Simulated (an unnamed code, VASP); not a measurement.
**One calculation of Zn2GeN2, two programs**

```xyz
5
Lattice="4.2390 0.0000 0.0000 -2.1195 3.6711 0.0000 0.0000 0.0000 10.9340" Properties=species:S:1:pos:R:3 pbc="T T T"
Zn    0.0000    2.4474    4.7695
Zn    2.1195    1.2237    6.1645
Ge    0.0000    0.0000    5.4670
N     0.0000    0.0000   10.3828
N     0.0000    0.0000    0.5512
```

Alike in both runs: functional PBE; k mesh 12 × 12 × 4; occupations gaussian, width 0.1 eV; no spin polarisation.

The unnamed code relaxed the structure, and its values are those at the end. VASP's run is a single point on that final structure, the one shown.

|  | VASP | unnamed code |
| --- | --- | --- |
| version | VASP 6.6.1 | unnamed code |
| potentials or method | VASP PAW PBE potentials, release 64 (Zn, Ge_d, N) | scalar-relativistic, plane waves, PAW |
| plane-wave cutoff (eV) | 520 | 420 |
| valence electrons in the cell | 48 | 48 |

VASP gave:

- gap on the k mesh at the Fermi level (eV): none
- pressure (GPa): 0.6
- rms of the force components (eV/Å): 0.635

**Question.** Which values does the unnamed code return?

**Answer.** gap on the k mesh at the Fermi level (eV): none; pressure (GPa): 0.0; rms of the force components (eV/Å): 0.002.

A gap of «none» marks a metal or a gap that the smearing closes. One of these differences is far larger than is usual between the two programs; its cause wasn't traced.

Noted on VASP's run: the standard files for N, O and F lose accuracy on very short bonds.

Run times:

- unnamed code: 9.3 min of wall time on 1 thread of an Intel Xeon at 2.5 GHz (Skylake/Cascade Lake), started by `dft run input.yaml --threads 1 --pin off --max-ram 2560MiB --backend cpu --events-out ev --progress --plain --runs-dir out`.

Each time is that of a single run on a host shared with other jobs, which can slow it. The unnamed code's time covers its whole relaxation, of 15 steps. The unnamed code was a development build. These times show the scale of the cost.
